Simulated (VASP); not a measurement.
# MgSe (Imm2) in VASP: further runs

MgSe is run at these levels: r2SCAN; tasks: single point.

Everything below comes from runs of VASP 6.6.1. Logs are shortened: lines on timing, memory, paths and dates and some standing lists are left out, and cuts for length are marked.

## 1. The cell of the first run

The structure is orthorhombic, space group Imm2 (No. 44). The conventional cell has a = 4.181 Å, b = 4.248 Å, c = 6.008 Å, α = 90.00°, β = 90.00°, γ = 90.00°. Mg (site symmetry mm2) has 4 Se at 2.58 to 2.59 Å within 3.4 Å. Se (site symmetry mm2) has 4 Mg at 2.58 to 2.59 Å within 3.4 Å.

## 2. Single point, r2SCAN (strained cell)

Input file POSCAR:

```
MgSe
1.0
   -0.0237922198      2.9799755322      3.0037677520
    2.9799755322     -0.0237922198      3.0037677520
    2.9561833124      2.9561833124      0.0000000000
Mg Se
1 1
Direct
   -0.0013965017     -0.0013965017      0.0013965017
    0.2513965017      0.2513965017      0.2486034983
```

Input file INCAR.step1:

```
SYSTEM = MgSe
ALGO = Normal ; EDIFF = 1E-5
ENCUT = 660 ; GGA = PE
GGA_COMPAT = .FALSE. ; ISMEAR = 0
LASPH = .TRUE. ; LCHARG = .FALSE.
LREAL = .FALSE. ; LWAVE = .TRUE.
NBANDS = 11 ; NELM = 120
PREC = Accurate ; SIGMA = 0.02
```

Input file INCAR.step2:

```
SYSTEM = MgSe
ALGO = Normal ; EDIFF = 1E-6
ENCUT = 660 ; GGA_COMPAT = .FALSE.
ISIF = 2 ; ISMEAR = 0
ISTART = 1 ; LASPH = .TRUE.
LCHARG = .FALSE. ; LMIXTAU = .TRUE.
LREAL = .FALSE. ; LWAVE = .FALSE.
METAGGA = R2SCAN ; NBANDS = 11
NELM = 120 ; PREC = Accurate
SIGMA = 0.02
```

Input file KPOINTS:

```
k-points
0
G
  6 6 6
  0 0 0
```

Potentials or basis: VASP PAW PBE potentials, release 64 (Mg, Se).

On the command line:

```
$ cat potpaw_PBE.64/Mg/POTCAR potpaw_PBE.64/Se/POTCAR > POTCAR
$ cp INCAR.step1 INCAR
$ mpirun -np 1 vasp_std > vasp.out
$ cp INCAR.step2 INCAR
$ mpirun -np 1 vasp_std > vasp.out
```

OUTCAR:

```text
SYSTEM = MgSe
   EDIFF = 1E-6
   ENCUT = 660
   ISIF = 2
   ISMEAR = 0
   ISTART = 1
   LASPH = .TRUE.
   LREAL = .FALSE.
   METAGGA = R2SCAN
   NELM = 120
   PREC = Accurate

 ion  position               nearest neighbor table
   1  0.999  0.999  0.001-   2 2.58   2 2.58   2 2.59   2 2.59
   2  0.251  0.251  0.249-   1 2.58   1 2.58   1 2.59   1 2.59

  LATTYP: Found a body centered orthorhombic cell.
 ALAT       =     4.1806745333
 B/A-ratio  =     1.0160965795
 C/A-ratio  =     1.4369775634

  Lattice vectors:

 A1 = (   0.0237922198,  -2.9799755322,  -3.0037677520)
 A2 = (  -0.0237922198,   2.9799755322,  -3.0037677520)
 A3 = (   2.9799755322,  -0.0237922198,   3.0037677520)

Analysis of symmetry for initial positions (statically):
=====================================================================
 Subroutine PRICEL returns:
 Original cell was already a primitive cell.

 Routine SETGRP: Setting up the symmetry group for a
 body centered orthorhombic supercell.

 Subroutine GETGRP returns: Found  4 space group operations
 (whereof  4 operations were pure point group operations)
 out of a pool of  8 trial point group operations.

The static configuration has the point symmetry C_2v.

Analysis of symmetry for dynamics (positions and initial velocities):
=====================================================================
 Subroutine PRICEL returns:
 Original cell was already a primitive cell.

 Routine SETGRP: Setting up the symmetry group for a
 body centered orthorhombic supercell.

 Subroutine GETGRP returns: Found  4 space group operations
 (whereof  4 operations were pure point group operations)
 out of a pool of  8 trial point group operations.

The dynamic configuration has the point symmetry C_2v.

 Subroutine INISYM returns: Found  4 space group operations
 (whereof  4 operations are pure point group operations),
 and found     1 'primitive' translations

----------------------------------------------------------------------------------------

                                     Primitive cell

  volume of cell :      53.3450

  direct lattice vectors                    reciprocal lattice vectors
    -0.023792220  2.979975532  3.003767752    -0.166457610  0.166457610  0.166457610
     2.979975532 -0.023792220  3.003767752     0.166457610 -0.166457610  0.166457610
     2.956183312  2.956183312  0.000000000     0.169137008  0.169137008 -0.166457610

  length of vectors
     4.231245792  4.231245792  4.180674533     0.288313037  0.288313037  0.291415152

  position of ions in fractional coordinates (direct lattice)
     0.998603498  0.998603498  0.001396502
     0.251396502  0.251396502  0.248603498

  ion indices of the primitive-cell ions
   primitive index   ion index
                 1           1
                 2           2

----------------------------------------------------------------------------------------

 KPOINTS: k-points

Automatic generation of k-mesh.
 Grid dimensions read from file:
 generate k-points for:    6    6    6

 Generating k-lattice:

  Cartesian coordinates                     Fractional coordinates (reciprocal lattice)
    -0.027742935  0.027742935  0.027742935     0.166666667  0.000000000  0.000000000
     0.027742935 -0.027742935  0.027742935     0.000000000  0.166666667  0.000000000
     0.028189501  0.028189501 -0.027742935     0.000000000  0.000000000  0.166666667

  Length of vectors
     0.048052173  0.048052173  0.048569192

  Shift w.r.t. Gamma in fractional coordinates (k-lattice)
     0.000000000  0.000000000  0.000000000

 Subroutine IBZKPT returns following result:
 ===========================================

 Found     46 irreducible k-points:

 Following reciprocal coordinates:
            Coordinates               Weight
  0.000000  0.000000  0.000000      1.000000
  0.166667  0.000000  0.000000      4.000000
  0.333333  0.000000  0.000000      4.000000
  0.500000  0.000000  0.000000      2.000000
  0.166667  0.166667  0.000000      2.000000
  0.333333  0.166667  0.000000      4.000000
[... 16 lines left out ...]
 -0.166667  0.333333  0.166667      4.000000
  0.500000  0.500000  0.166667      4.000000
 [... further k-points ...]
   k-points           NKPTS =     46   k-points in BZ     NKDIM =     46   number of bands    NBANDS=     11
   number of dos      NEDOS =    301   number of ions     NIONS =      2
   total plane-waves  NPLWV =  46656
   dimension x,y,z NGX =    36 NGY =   36 NGZ =   36
   dimension x,y,z NGXF=    72 NGYF=   72 NGZF=   72
   ions per type =               1   1
   NGX,Y,Z   is equivalent  to a cutoff of  14.14, 14.14, 14.32 a.u.
   NGXF,Y,Z  is equivalent  to a cutoff of  28.29, 28.29, 28.63 a.u.
 SYSTEM =  MgSe
   PREC   = accura    normal or accurate (medium, high low for compatibility)
   ISTART =      1    job   : 0-new  1-cont  2-samecut
   ICHARG =      0    charge: 1-file 2-atom 10-const
   ISPIN  =      1    spin polarized calculation?
[... 64 lines left out ...]
      3       0.2603      2.00000
      4       0.3332      2.00000
      5       3.5238      0.00000
      6       7.9053      0.00000
      7       8.0060      0.00000
      8       8.1063      0.00000
      9      11.1044      0.00000
     10      11.2434      0.00000
     11      12.7906      0.00000

 k-point     2 :       0.1667    0.0000    0.0000
  band No.  band energies     occupation
      1     -11.5541      2.00000
      2      -0.8685      2.00000
      3       0.1555      2.00000
      4       0.2371      2.00000
      5       4.5761      0.00000
      6       7.7606      0.00000
      7       8.2281      0.00000
      8       8.3594      0.00000
      9      10.4305      0.00000
     10      10.5754      0.00000
     11      12.3971      0.00000

 k-point     3 :       0.3333    0.0000    0.0000
  band No.  band energies     occupation
      1     -11.2815      2.00000
      2      -2.3097      2.00000
      3      -0.0204      2.00000
      4       0.0624      2.00000
      5       5.2046      0.00000
      6       8.0121      0.00000
      7       8.1535      0.00000
      8       8.5153      0.00000
      9      11.3334      0.00000
     10      11.4687      0.00000
     11      11.7593      0.00000

 k-point     4 :       0.5000    0.0000    0.0000
  band No.  band energies     occupation
      1     -11.1304      2.00000
      2      -2.8938      2.00000
      3      -0.1008      2.00000
      4      -0.0176      2.00000
      5       5.1628      0.00000
      6       7.7507      0.00000
      7       7.8933      0.00000
      8       9.0149      0.00000
      9      12.6422      0.00000
     10      13.6080      0.00000
     11      13.7120      0.00000

 k-point     5 :       0.1667    0.1667    0.0000
  band No.  band energies     occupation
      1     -11.5116      2.00000
      2      -0.8350      2.00000
      3      -0.0889      2.00000
      4       0.0221      2.00000
      5       4.9443      0.00000
      6       7.1115      0.00000
      7       8.7110      0.00000
      8       8.8721      0.00000
      9       8.9582      0.00000
     10      11.7006      0.00000
     11      14.3621      0.00000
[... 211 lines left out ...]
 k-point    21 :       0.5000    0.3333    0.1667
  band No.  band energies     occupation
      1     -11.0878      2.00000
      2      -2.2357      2.00000
      3      -1.0738      2.00000
      4      -0.4624      2.00000
      5       5.9752      0.00000
      6       7.1738      0.00000
      7       7.7155      0.00000
      8      10.0609      0.00000
      9      10.8974      0.00000
     10      13.3634      0.00000
     11      14.7100      0.00000

 k-point    22 :      -0.3333    0.3333    0.1667
  band No.  band energies     occupation
      1     -10.9869      2.00000
      2      -2.3485      2.00000
      3      -1.4337      2.00000
      4      -0.6390      2.00000
      5       6.1297      0.00000
      6       7.2170      0.00000
      7       8.6970      0.00000
      8       9.5351      0.00000
      9      11.0742      0.00000
     10      13.2027      0.00000
     11      14.5795      0.00000

 k-point    23 :      -0.1667    0.3333    0.1667
  band No.  band energies     occupation
      1     -11.0915      2.00000
      2      -2.2277      2.00000
      3      -1.1149      2.00000
      4      -0.4286      2.00000
      5       6.0000      0.00000
      6       7.1764      0.00000
      7       7.7966      0.00000
      8      10.1296      0.00000
      9      10.8863      0.00000
     10      13.2516      0.00000
     11      14.6479      0.00000

 k-point    24 :       0.5000    0.5000    0.1667
  band No.  band energies     occupation
      1     -10.9883      2.00000
      2      -2.4162      2.00000
      3      -1.0981      2.00000
      4      -0.7004      2.00000
      5       4.8281      0.00000
      6       6.6677      0.00000
      7       9.7039      0.00000
      8      10.5915      0.00000
      9      11.9400      0.00000
     10      13.9186      0.00000
     11      14.7431      0.00000

 [... further k-points ...]

------------------------ aborting loop because EDIFF is reached ----------------------------------------

  FORCE on cell =-STRESS in cart. coord.  units (eV):
  Direction    XX          YY          ZZ          XY          YZ          ZX
  --------------------------------------------------------------------------------------
  -------------------------------------------------------------------------------------
  Total       -0.2819423     -0.2819423     -0.3414084      0.1437110      0.0000000      0.0000000
  in kB       -8.4679196     -8.4679196    -10.2539401      4.3162494      0.0000000      0.0000000
  external PRESSURE =      -9.0632597 kB  Pullay stress =       0.0000000 kB

 VOLUME and BASIS-vectors are now :
 -----------------------------------------------------------------------------
  energy-cutoff  :      660.00
  volume of cell :       53.35
      direct lattice vectors                 reciprocal lattice vectors
    -0.023792220  2.979975532  3.003767752    -0.166457610  0.166457610  0.166457610
     2.979975532 -0.023792220  3.003767752     0.166457610 -0.166457610  0.166457610
     2.956183312  2.956183312  0.000000000     0.169137008  0.169137008 -0.166457610

 POSITION                                       TOTAL-FORCE (eV/Angst)
 -----------------------------------------------------------------------------------
      2.95618      2.95618      5.99915        -0.000000     -0.000000     -0.000801
      1.47809      1.47809      1.51027         0.000000      0.000000      0.000801
 -----------------------------------------------------------------------------------
    total drift:                                0.000000      0.000000     -0.000914

  FREE ENERGIE OF THE ION-ELECTRON SYSTEM (eV)
  ---------------------------------------------------
  free  energy   TOTEN  =       -21.3951943575 eV

  energy  without entropy=      -21.3951943575  energy(sigma->0) =      -21.39519436
```

Run time: 4.2 min. Hardware: 1 thread of Intel Xeon 8259CL, shared host; peak memory 0.24 GiB.

Results:

```
Free energy            : -21.3952 eV
Pressure               : -0.9 GPa
Band gap on the k mesh : 3.19 eV
```

Caveat: the cell differs from its parent crystal (strained cell); the PAW data sets were made with another functional, which shifts forces and pressure a little.

## 3. Single point, r2SCAN (strained cell)

Input file POSCAR:

```
MgSe
1.0
   -0.0256385241      2.9781292279      3.0037677520
    2.9781292279     -0.0256385241      3.0037677520
    2.9524907038      2.9524907038      0.0000000000
Mg Se
1 1
Direct
   -0.0015031688     -0.0015031688      0.0015031688
    0.2515031688      0.2515031688      0.2484968312
```

Input file INCAR.step1:

```
SYSTEM = MgSe
PREC = Accurate ; ENCUT = 660
ISMEAR = 0 ; SIGMA = 0.02
LREAL = .FALSE. ; LASPH = .TRUE.
NELM = 120 ; NBANDS = 11
GGA = PE ; ALGO = Normal
EDIFF = 1E-5 ; LWAVE = .TRUE.
LCHARG = .FALSE. ; GGA_COMPAT = .FALSE.
```

Input file INCAR.step2:

```
SYSTEM = MgSe
PREC = Accurate ; ENCUT = 660
EDIFF = 1E-6 ; ISMEAR = 0
SIGMA = 0.02 ; LREAL = .FALSE.
LASPH = .TRUE. ; NELM = 120
ALGO = Normal ; ISIF = 2
LWAVE = .FALSE. ; LCHARG = .TRUE.
METAGGA = R2SCAN ; LMIXTAU = .TRUE.
LELF = .TRUE. ; LVHAR = .TRUE.
NBANDS = 11 ; ISTART = 1
GGA_COMPAT = .FALSE.
```

Input file KPOINTS:

```
Automatic mesh
0
G
  6 6 6
  0 0 0
```

Potentials or basis: VASP PAW PBE potentials, release 64 (Mg, Se).

On the command line:

```
$ cat potpaw_PBE.64/Mg/POTCAR potpaw_PBE.64/Se/POTCAR > POTCAR
$ cp INCAR.step1 INCAR
$ mpirun -np 1 vasp_std > vasp.out
$ cp INCAR.step2 INCAR
$ mpirun -np 1 vasp_std > vasp.out
```

Wall time 4.6 min (1 thread of Intel Xeon 8259CL, shared host); peak memory 0.24 GiB.

Results (log left out):

* Free energy: -21.3953 eV
* Pressure: -0.8 GPa
* Band gap on the k mesh: 3.19 eV

Stress tensor (GPa, compression positive):
```
-0.78  0.47  0.00
 0.47 -0.78  0.00
 0.00  0.00 -0.98
```

Levels at points of the mesh, in eV from the valence-band top:
```tsv
k point	band 2	band 3	band 4	band 5	band 6	band 7
(0.00, 0.00, 0.00)	-0.10	-0.08	0.00	3.19	7.56	7.67
(0.50, 0.00, 0.00)	-3.24	-0.44	-0.35	4.83	7.41	7.57
(0.50, 0.50, 0.00)	-2.97	-1.21	-1.06	3.84	5.48	11.38
(0.00, 0.00, 0.50)	-3.21	-0.45	-0.45	4.76	7.39	7.39
(0.50, 0.00, 0.50)	-2.93	-1.18	-1.17	3.83	5.40	11.44
```

Caveat: the cell differs from its parent crystal (strained cell); the PAW data sets were made with another functional, which shifts forces and pressure a little.

## 4. Single point, r2SCAN (strained cell)

Input file POSCAR:

```
MgSe
1.0
   -0.0273088039      2.9764589481      3.0037677520
    2.9764589481     -0.0273088039      3.0037677520
    2.9491501442      2.9491501442      0.0000000000
Mg Se
1 1
Direct
   -0.0016076054     -0.0016076054      0.0016076054
    0.2516076054      0.2516076054      0.2483923946
```

Input file INCAR.step1:

```
PREC = Accurate
ENCUT = 660
ISMEAR = 0
SIGMA = 0.02
LREAL = F
LASPH = T
NELM = 120
NBANDS = 11
GGA = PE
ALGO = Normal
EDIFF = 1E-5
LWAVE = T
LCHARG = F
GGA_COMPAT = F
```

Input file INCAR.step2:

```
PREC = Accurate
ENCUT = 660
EDIFF = 1E-6
ISMEAR = 0
SIGMA = 0.02
LREAL = F
LASPH = T
NELM = 120
ALGO = Normal
ISIF = 2
LWAVE = F
LCHARG = F
METAGGA = R2SCAN
LMIXTAU = T
NBANDS = 11
ISTART = 1
GGA_COMPAT = F
```

Input file KPOINTS:

```
regular mesh
0
Gamma
  6 6 6
```

On the command line:

```
$ cat potpaw_PBE.64/Mg/POTCAR potpaw_PBE.64/Se/POTCAR > POTCAR
$ cp INCAR.step1 INCAR
$ mpirun -np 1 vasp_std > vasp.out
$ cp INCAR.step2 INCAR
$ mpirun -np 1 vasp_std > vasp.out
```

Wall time 4.3 min (1 thread of Intel Xeon 8259CL, shared host); peak memory 0.24 GiB.

It converged, with:

```yaml
Free_energy: -21.3954 eV
Pressure: -0.8 GPa
Band_gap_on_the_k_mesh: 3.19 eV
```

Stress tensor (GPa, compression positive):
```
-0.73  0.50  0.00
 0.50 -0.73  0.00
 0.00  0.00 -0.93
```

Levels at points of the mesh, in eV from the valence-band top:
| k point | band 1 | band 2 | band 3 | band 4 | band 5 | band 6 | band 7 | band 8 | band 9 |
| --- | --- | --- | --- | --- | --- | --- | --- | --- | --- |
| (0.00, 0.00, 0.00) | -12.03 | -0.11 | -0.08 | 0.00 | 3.19 | 7.55 | 7.67 | 7.79 | 10.76 |
| (0.50, 0.00, 0.00) | -11.48 | -3.25 | -0.45 | -0.35 | 4.83 | 7.41 | 7.57 | 8.68 | 12.32 |
| (0.50, 0.50, 0.00) | -11.29 | -2.98 | -1.22 | -1.06 | 3.83 | 5.48 | 11.38 | 12.06 | 12.09 |
| (0.00, 0.00, 0.50) | -11.45 | -3.21 | -0.46 | -0.46 | 4.75 | 7.39 | 7.39 | 8.67 | 12.34 |
| (0.50, 0.00, 0.50) | -11.28 | -2.94 | -1.18 | -1.18 | 3.82 | 5.40 | 11.45 | 11.95 | 12.16 |

Caveat: the cell differs from its parent crystal (strained cell); the PAW data sets were made with another functional, which shifts forces and pressure a little.

## 5. Single point, r2SCAN

This run uses another cell than the first one, of 26.61 Å³/atom.

POSCAR is that of step 4.

Input file INCAR.step1:

```
SYSTEM = MgSe
PREC     = Accurate       ! precision mode
ENCUT    = 660            ! plane-wave cutoff, eV
ISMEAR   = 0              ! smearing method
SIGMA    = 0.01           ! smearing width, eV
LREAL    = .FALSE.        ! projectors in reciprocal space
LASPH    = .TRUE.         ! aspherical terms in the spheres
NELM     = 120            ! most SCF steps
NBANDS   = 11             ! bands
GGA      = PE             ! functional
ALGO     = Normal         ! electronic algorithm
EDIFF    = 1E-5           ! SCF threshold, eV
LWAVE    = .TRUE.         ! write WAVECAR
LCHARG   = .FALSE.        ! write CHGCAR
GGA_COMPAT= .FALSE.
```

Input file INCAR.step2:

```
SYSTEM = MgSe
PREC     = Accurate       ! precision mode
ENCUT    = 660            ! plane-wave cutoff, eV
EDIFF    = 1E-6           ! SCF threshold, eV
ISMEAR   = 0              ! smearing method
SIGMA    = 0.01           ! smearing width, eV
LREAL    = .FALSE.        ! projectors in reciprocal space
LASPH    = .TRUE.         ! aspherical terms in the spheres
NELM     = 120            ! most SCF steps
ALGO     = Normal         ! electronic algorithm
ISIF     = 2              ! what is computed and relaxed
LWAVE    = .FALSE.        ! write WAVECAR
LCHARG   = .TRUE.         ! write CHGCAR
METAGGA  = R2SCAN         ! meta-GGA
LMIXTAU  = .TRUE.       
LELF     = .TRUE.         ! ELF
LVHAR    = .TRUE.       
NBANDS   = 11             ! bands
ISTART   = 1            
GGA_COMPAT= .FALSE.
```

Input file KPOINTS:

```
Automatic mesh
0
G
  6 6 6
  0 0 0
```

On the command line:

```
$ cat potpaw_PBE.64/Mg/POTCAR potpaw_PBE.64/Se/POTCAR > POTCAR
$ cp INCAR.step1 INCAR
$ mpirun -np 1 vasp_std > vasp.out
$ cp INCAR.step2 INCAR
$ mpirun -np 1 vasp_std > vasp.out
```

Wall time 4.2 min (1 thread of Intel Xeon 8259CL, shared host); peak memory 0.24 GiB.

The run converged. Its results:

```
Free energy            : -21.3954 eV
Pressure               : -0.8 GPa
Band gap on the k mesh : 3.19 eV
```

Stress tensor (GPa, compression positive):
```
-0.73  0.50  0.00
 0.50 -0.73  0.00
 0.00  0.00 -0.93
```

Levels at points of the mesh, in eV from the valence-band top:
```csv
k point,band 1,band 2,band 3,band 4,band 5,band 6,band 7,band 8,band 9
"(0.00, 0.00, 0.00)",-12.03,-0.11,-0.08,0.00,3.19,7.55,7.67,7.79,10.76
"(0.50, 0.00, 0.00)",-11.48,-3.25,-0.45,-0.35,4.83,7.41,7.57,8.68,12.32
"(0.50, 0.50, 0.00)",-11.29,-2.98,-1.22,-1.06,3.83,5.48,11.38,12.06,12.09
"(0.00, 0.00, 0.50)",-11.45,-3.21,-0.46,-0.46,4.75,7.39,7.39,8.67,12.34
"(0.50, 0.00, 0.50)",-11.28,-2.94,-1.18,-1.18,3.82,5.40,11.45,11.95,12.16
```

Caveat: the PAW data sets were made with another functional, which shifts forces and pressure a little.

## 6. The runs side by side

| cell | smearing | gap on the mesh (eV) | pressure (GPa) |
| --- | --- | --- | --- |
| a = 4.231, b = 4.231, c = 4.181 Å, angles 60.4, 60.4, 60.3°, 2 atoms, atomic positions A | gaussian 0.02 eV | 3.19 | -0.9 |
| a = 4.230, b = 4.230, c = 4.175 Å, angles 60.4, 60.4, 60.3°, 2 atoms, atomic positions B | gaussian 0.02 eV | 3.19 | -0.8 |
| a = 4.229, b = 4.229, c = 4.171 Å, angles 60.5, 60.5, 60.3°, 2 atoms, atomic positions C | gaussian 0.02 eV | 3.19 | -0.8 |
| a = 4.229, b = 4.229, c = 4.171 Å, angles 60.5, 60.5, 60.3°, 2 atoms, atomic positions C | gaussian 0.01 eV | 3.19 | -0.8 |

Alike in all rows: task single point; level r2SCAN; potentials or basis VASP PAW PBE potentials, release 64 (Mg, Se); no spin polarisation; k mesh 6 × 6 × 6; cutoff (eV) 660.

Caveats: the PAW data sets were made with another functional, which shifts forces and pressure a little.

Total energies depend on the potentials used, so only differences within one code and one set of settings carry meaning.
